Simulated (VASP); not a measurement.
A run of VASP 6.6.1 is set up as follows.

Contents of INCAR:

```
ALGO = Normal ; EDIFF = 1E-6
EDIFFG = -0.01 ; ENCUT = 600
GGA = PE ; IBRION = 2
ISIF = 3 ; ISMEAR = 0
LASPH = True ; LCHARG = False
LREAL = False ; LWAVE = False
NELM = 60 ; NSW = 80
PREC = Accurate ; SIGMA = 0.1
```

File KPOINTS:

```
k-points
0
Gamma
  20 20 20
```

POSCAR

```
Mn
1.0
    0.0000000000      1.7503523121      1.7503523121
    1.7503523121      0.0000000000      1.7503523121
    1.7503523121      1.7503523121      0.0000000000
Mn
1
Direct
    0.0000000000      0.0000000000      0.0000000000
```

Potentials or basis: VASP PAW PBE potentials, release 64 (Mn_pv).

The run is started by

```sh
$ cat potpaw_PBE.64/Mn_pv/POTCAR > POTCAR
$ mpirun -np 1 vasp_std > vasp.out
```

(1) Estimate the relaxed cell.

(2) Predict the band gap on the k mesh.

(3) What does it give for the space group after relaxing (to 0.1 Å)?

## Answers

(1) a = 2.476 Å, b = 2.476 Å, c = 2.476 Å, α = 60.00°, β = 60.00°, γ = 60.00°.

(2) zero (an odd number of electrons rules out a gap without spin polarisation).

(3) Fm-3m (No. 225).

Caveat: the run has no spin polarisation.

Time and hardware: the PBE cell relaxation behind this took 30 s (wall time) on one MPI rank of AMD EPYC 9R45 (Zen 5). The host was shared, so the time is rough.
